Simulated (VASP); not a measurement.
# RbAs2F (R-3m) in VASP: single point with r2SCAN

Aim: the single point of RbAs2F with r2SCAN.

Everything below comes from runs of VASP 6.6.1. Logs are shortened: lines on timing, memory, paths and dates and some standing lists are left out, and cuts for length are marked.

**1. The cell of the first run**

Symmetry: R-3m, No. 166, trigonal system. Conventional cell: a = 4.045 Å, b = 4.045 Å, c = 22.034 Å, α = 90.00°, β = 90.00°, γ = 120.00°. F (site symmetry -3m) has 6 As at 2.79 Å within 3.7 Å. Rb (site symmetry -3m) has 6 As at 3.17 Å and 6 Rb at 4.05 Å and 6 F at 4.35 Å within 4.4 Å. Within 4.1 Å of As (site symmetry 3m) lie 3 F at 2.79 Å and 3 Rb at 3.17 Å and 9 As at 3.85 to 4.05 Å.

**2. Single point, r2SCAN**

Contents of POSCAR:

```
RbAs2F
1.0
    4.0454490000      0.0000000000      0.0000000000
   -2.0227250000      3.5034640000      0.0000000000
   -2.0227250000      1.1678210000      7.3445020000
F Rb As
1 1 2
Direct
    0.0000000000      0.0000000000      0.0000000000
    0.5000000000      0.5000000000      0.5000000000
    0.2639600000      0.7360400000      0.7918800000
    0.7360400000      0.2639600000      0.2081200000
```

Contents of INCAR.step1:

```
SYSTEM = RbAs2F
ALGO = Normal
EDIFF = 1E-5
ENCUT = 660
GGA = PE
GGA_COMPAT = .FALSE.
ISMEAR = -5
LASPH = .TRUE.
LCHARG = .FALSE.
LREAL = .FALSE.
LWAVE = .TRUE.
NBANDS = 21
NELM = 120
PREC = Accurate
SIGMA = 0.1
```

Contents of INCAR.step2:

```
SYSTEM = RbAs2F
ALGO = Normal
EDIFF = 1E-6
ENCUT = 660
GGA_COMPAT = .FALSE.
ISIF = 2
ISMEAR = -5
ISTART = 1
LASPH = .TRUE.
LCHARG = .TRUE.
LELF = .TRUE.
LMIXTAU = .TRUE.
LREAL = .FALSE.
LVHAR = .TRUE.
LWAVE = .FALSE.
METAGGA = R2SCAN
NBANDS = 21
NELM = 120
PREC = Accurate
SIGMA = 0.1
```

Contents of KPOINTS:

```
k-points
0
G
  7 7 7
  0 0 0
```

Potentials or basis: VASP PAW PBE potentials, release 64 (F, Rb_sv, As).

The run is started by

```sh
$ cat potpaw_PBE.64/F/POTCAR potpaw_PBE.64/Rb_sv/POTCAR potpaw_PBE.64/As/POTCAR > POTCAR
$ cp INCAR.step1 INCAR
$ mpirun -np 1 vasp_std > vasp.out
$ cp INCAR.step2 INCAR
$ mpirun -np 1 vasp_std > vasp.out
```

OUTCAR:

```text
SYSTEM = RbAs2F
   EDIFF = 1E-6
   ENCUT = 660
   ISIF = 2
   ISMEAR = -5
   ISTART = 1
   LASPH = .TRUE.
   LREAL = .FALSE.
   METAGGA = R2SCAN
   NELM = 120
   PREC = Accurate

 ion  position               nearest neighbor table
   1  0.000  0.000  0.000-
   2  0.500  0.500  0.500-   3 3.17   4 3.17   4 3.17   3 3.17   3 3.17   4 3.17
   3  0.264  0.736  0.792-   2 3.17   2 3.17   2 3.17
   4  0.736  0.264  0.208-   2 3.17   2 3.17   2 3.17

  LATTYP: Found a trigonal (rhomboedric) cell.
 ALAT       =     7.7069405046
 COS(alpha) =     0.8622346721

  Lattice vectors:

 A1 = (  -2.0227250000,   1.1678210000,   7.3445020000)
 A2 = (   0.0000000000,  -2.3356430000,   7.3445020000)
 A3 = (   2.0227240000,   1.1678210000,   7.3445020000)

Analysis of symmetry for initial positions (statically):
=====================================================================
 Subroutine PRICEL returns:
 Original cell was already a primitive cell.

 Routine SETGRP: Setting up the symmetry group for a
 trigonal (rhombohedral) supercell.

 Subroutine GETGRP returns: Found 12 space group operations
 (whereof 12 operations were pure point group operations)
 out of a pool of 12 trial point group operations.

The static configuration has the point symmetry D_3d.

Analysis of symmetry for dynamics (positions and initial velocities):
=====================================================================
 Subroutine PRICEL returns:
 Original cell was already a primitive cell.

 Routine SETGRP: Setting up the symmetry group for a
 trigonal (rhombohedral) supercell.

 Subroutine GETGRP returns: Found 12 space group operations
 (whereof 12 operations were pure point group operations)
 out of a pool of 12 trial point group operations.

The dynamic configuration has the point symmetry D_3d.

 Subroutine INISYM returns: Found 12 space group operations
 (whereof 12 operations are pure point group operations),
 and found     1 'primitive' translations

----------------------------------------------------------------------------------------

                                     Primitive cell

  volume of cell :     104.0943

[... 88 lines left out ...]
   ISPIN  =      1    spin polarized calculation?
   LNONCOLLINEAR =      F non collinear calculations
   LSORBIT =      F    spin-orbit coupling
   LASPH  =      T    aspherical Exc in radial PAW
   ENCUT  =  660.0 eV  48.51 Ry    6.96 a.u.   8.47  8.47 16.14*2*pi/ulx,y,z
   NELM   =    120;   NELMIN=  2; NELMDL=  0     # of ELM steps
   EDIFF  = 0.1E-05   stopping-criterion for ELM
   LREAL  =      F    real-space projection
   EDIFFG = 0.1E-04   stopping-criterion for IOM
   NSW    =      0    number of steps for IOM
   IBRION =     -1    ionic relax: 0-MD 1-quasi-New 2-CG
   NFREE  =      0    steps in history (QN), initial steepest desc. (CG)
   ISIF   =      2    stress and relaxation
   ISYM   =      2    0-nonsym 1-usesym 2-fastsym
   POTIM  = 0.5000    time-step for ionic-motion
   TEBEG  =    0.0;   TEEND  =   0.0 temperature during run
   PSTRESS=    0.0 pullay stress
   NELECT =      26.0000    total number of electrons
   NUPDOWN=      -1.0000    fix difference up-down
   EMIN   =  10.00;   EMAX   =-10.00  energy-range for DOS
   EFERMI =   0.00;   METHOD = LEGACY
   ISMEAR =    -5;   SIGMA  =   0.10  broadening in eV -4-tet -1-fermi 0-gaus
   EFERMI_NEDOS =   21; number of points for ismear=-14 and -15
   IALGO  =     38    algorithm
   IMIX   =      4    mixing-type and parameters
     AMIX     =   0.40;   BMIX     =  1.00
     AMIX_MAG =   1.60;   BMIX_MAG =  1.00
  volume/ion in A,a.u.               =      26.02       175.62
  Fermi-wavevector in a.u.,A,eV,Ry     =   1.030996  1.948300 14.462354  1.062953
  Thomas-Fermi vector in A             =   2.165122
   LORBIT       =      0    0 simple, 1 ext, 2 COOP (PROOUT), +10 PAW based schemes
   METAGGA = R2SCAN    functional components
   LHFCALC =     F    Hartree Fock is set to
   AEXX    =    0.0000 exact exchange contribution
   IVDW    =     0    specifies the selected vdW correction
   LEPSILON=     F    determine dielectric tensor
   LRPA    =     F    only Hartree local field effects (RPA)
 non-spin polarized calculation
 Fermi weights with tetrahedron method with Bloechl corrections
  energy-cutoff  :      660.00
  volume of cell :      104.09
 maximum number of plane-waves:      4057
 NGX is ok and might be reduce to    36

 number of electron      25.9999996 magnetization

 Free energy of the ion-electron system (eV)
  ---------------------------------------------------
  ext. energy  EPLUGINS =         0.00000000
  ---------------------------------------------------
  free energy    TOTEN  =       -43.41292014 eV

  energy without entropy =      -43.41292014  energy(sigma->0) =      -43.41292014

 E-fermi :   1.4566     XC(G=0):  -9.0612

 val. band max:        1.5450958042   @ k =   0.0000   0.0000   0.2857
 cond. band min:       1.4371652436   @ k =  -0.4286   0.2857  -0.0000
 fundamental gap:     -0.1079305606
 Fermi energy:         1.4565769241

 k-point     1 :       0.0000    0.0000    0.0000
  band No.  band energies     occupation
      1     -26.4710      2.00000
      2     -21.5996      2.00000
      3     -10.9414      2.00000
      4      -9.8860      2.00000
      5      -9.8860      2.00000
      6      -9.3615      2.00000
[... 565 lines left out ...]
     20       9.8930      0.00000
     21      10.3300      0.00000

 [... further k-points ...]

------------------------ aborting loop because EDIFF is reached ----------------------------------------

  FORCE on cell =-STRESS in cart. coord.  units (eV):
  Direction    XX          YY          ZZ          XY          YZ          ZX
  --------------------------------------------------------------------------------------
  -------------------------------------------------------------------------------------
  Total       -1.3017488     -1.3017506      3.5230908      0.0000002     -0.0000002     -0.0000002
  in kB      -20.0359999    -20.0360273     54.2260137      0.0000029     -0.0000025     -0.0000025
  external PRESSURE =       4.7179955 kB  Pullay stress =       0.0000000 kB

 VOLUME and BASIS-vectors are now :
 -----------------------------------------------------------------------------
  energy-cutoff  :      660.00
  volume of cell :      104.09
      direct lattice vectors                 reciprocal lattice vectors
     4.045449000  0.000000000  0.000000000     0.247191350  0.142715930  0.045385441
    -2.022725000  3.503464000  0.000000000     0.000000000  0.285431790 -0.045385411
    -2.022725000  1.167821000  7.344502000     0.000000000  0.000000000  0.136156270

 POSITION                                       TOTAL-FORCE (eV/Angst)
 -----------------------------------------------------------------------------------
      0.00000      0.00000      0.00000         0.000000     -0.000000      0.000000
     -0.00000      2.33564      3.67225         0.000000      0.000000      0.000000
     -2.02273      3.50346      5.81596        -0.000000     -0.000000      1.953147
      2.02272      1.16782      1.52854         0.000000      0.000000     -1.953147
 -----------------------------------------------------------------------------------
    total drift:                                0.000000      0.000000      0.000000

  FREE ENERGIE OF THE ION-ELECTRON SYSTEM (eV)
  ---------------------------------------------------
  free  energy   TOTEN  =       -43.4129201368 eV

  energy  without entropy=      -43.4129201368  energy(sigma->0) =      -43.41292014
```

OSZICAR.step1:

```text
N       E                     dE             d eps       ncg     rms          rms(c)
DAV:   1     0.138345593616E+03    0.13835E+03   -0.12639E+04  1848   0.127E+03
DAV:   2    -0.229452777601E+00   -0.13858E+03   -0.13450E+03  2421   0.217E+02
DAV:   3    -0.104218278427E+02   -0.10192E+02   -0.10130E+02  2728   0.570E+01
DAV:   4    -0.107584493123E+02   -0.33662E+00   -0.33623E+00  2773   0.751E+00
DAV:   5    -0.107627453493E+02   -0.42960E-02   -0.42977E-02  2380   0.849E-01    0.853E+00
DAV:   6    -0.993023876798E+01    0.83251E+00   -0.15141E+01  2108   0.160E+01    0.935E+00
DAV:   7    -0.957835900962E+01    0.35188E+00   -0.11062E+01  2224   0.945E+00    0.317E+00
DAV:   8    -0.946573428769E+01    0.11262E+00   -0.17148E+00  2205   0.448E+00    0.188E+00
DAV:   9    -0.944064435174E+01    0.25090E-01   -0.16253E-01  2223   0.157E+00    0.432E-01
DAV:  10    -0.943994193981E+01    0.70241E-03   -0.50245E-02  2128   0.797E-01    0.289E-01
DAV:  11    -0.943925859382E+01    0.68335E-03   -0.13386E-02  2263   0.424E-01    0.945E-02
DAV:  12    -0.943920242007E+01    0.56174E-04   -0.23244E-03  2198   0.165E-01    0.501E-02
DAV:  13    -0.943917213044E+01    0.30290E-04   -0.13297E-04  2178   0.432E-02    0.189E-02
DAV:  14    -0.943916973304E+01    0.23974E-05   -0.60125E-05  2023   0.316E-02
   1 F= -.94391697E+01 E0= -.94391697E+01  d E =0.000000E+00
```

Wall time 10 min (1 thread of Intel Xeon (Emerald Rapids), shared host); peak memory 0.41 GiB.

What came out:

| Item | Value |
| --- | --- |
| Free energy | -43.4129 eV |
| Pressure | 0.5 GPa |
| Largest force | 1.953 eV/Å |
| Band gap on the k mesh | zero (bands 13 and 14 overlap by 0.79 eV) |

Forces in eV/Å, atoms in the order of the input:
```
F    0.000  0.000  0.000
Rb   0.000  0.000  0.000
As   0.000  0.000  1.953
As   0.000  0.000 -1.953
```

Stress tensor (GPa, compression positive):
```
-2.00  0.00  0.00
 0.00 -2.00  0.00
 0.00  0.00  5.42
```

Levels at points of the mesh, in eV from the Fermi level:
| k point | band 11 | band 12 | band 13 | band 14 | band 15 | band 16 |
| --- | --- | --- | --- | --- | --- | --- |
| (0.00, 0.00, 0.00) | -2.19 | 0.26 | 0.26 | 0.86 | 1.23 | 1.23 |

Caveat: the stress differs along the axes, from -2 to 5 GPa; the PAW data sets were made with another functional, which shifts forces and pressure a little; tetrahedron occupations give inexact forces and stress in metals.
